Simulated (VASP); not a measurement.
Wanted: the native input for a VASP 6.6.1 run.

```
Task                   : single point
Functional             : PBE
Potentials or basis    : VASP PAW PBE potentials, release 64 (Cr_pv, O)
Cutoff                 : 600 eV
k mesh                 : 3 × 3 × 4
Occupations            : fermi-dirac, width 0.05 eV
Spin                   : collinear spin, ferromagnetic start
Starting moments       : [2.0, 2.0, 0.0, 0.0, 0.0, 0.0] μB
Hubbard terms          : Cr d U = 4.0 eV
Dipole correction      : no
Further INCAR settings : ALGO = Normal; EDIFF = 1e-06; NBANDS = 37
```

The structure of CrO2 lies in POSCAR:

```
CrO2
1.0
    4.4210000000      0.0000000000      0.0000000000
    0.0000000000      4.4210000000      0.0000000000
    0.0000000000      0.0000000000      2.9160000000
Cr O
2 4
Direct
    0.0000000000      0.0000000000      0.0000000000
    0.5000000000      0.5000000000      0.5000000000
    0.3024000000      0.3024000000      0.0000000000
   -0.3024000000     -0.3024000000      0.0000000000
    0.8024000000      0.1976000000      0.5000000000
    0.1976000000      0.8024000000      0.5000000000
```

The input as run:

INCAR

```
  PREC = Accurate
  ENCUT = 600
  EDIFF = 1E-6
  ISMEAR = -1
  SIGMA = 0.05
  LREAL = False
  LASPH = True
  NELM = 200
  ALGO = Normal
  ISIF = 2
  LWAVE = False
  LCHARG = False
  ISPIN = 2
  MAGMOM = 2 2 0 0 0 0
  LORBIT = 11
  LMAXMIX = 4
  LDAU = True
  LDAUTYPE = 2
  LDAUL = 2 -1
  LDAUU = 4 0
  LDAUJ = 0 0
  LDAUPRINT = 1
  GGA = PE
  NBANDS = 37
  GGA_COMPAT = False
```

KPOINTS

```
regular mesh
0
Gamma
  3 3 4
```

Potentials or basis: VASP PAW PBE potentials, release 64 (Cr_pv, O).

Command:

```bash
$ cat potpaw_PBE.64/Cr_pv/POTCAR potpaw_PBE.64/O/POTCAR > POTCAR
$ mpirun -np 1 vasp_std > vasp.out
```

It gave:

| Item | Value |
| --- | --- |
| Pressure | 12.1 GPa |
| Largest force | 0.318 eV/Å |
| Band gap on the k mesh | zero (filled and empty bands overlap) |
| Net moment | 4.00 μB per cell |
| Site moments | Cr +2.38; O -0.19 μB |
| Valence electrons inside the program's atomic spheres | Cr 10.82; O 5.05 |

Caveat: the k points lie up to 0.54 Å⁻¹ apart; the run started ferromagnetic, and an antiferromagnetic order may lie lower in energy.

Wall time 85 s on 1 thread of Intel(R) Xeon(R) Processor (Emerald Rapids), with other jobs on the host, peak memory 0.21 GiB.
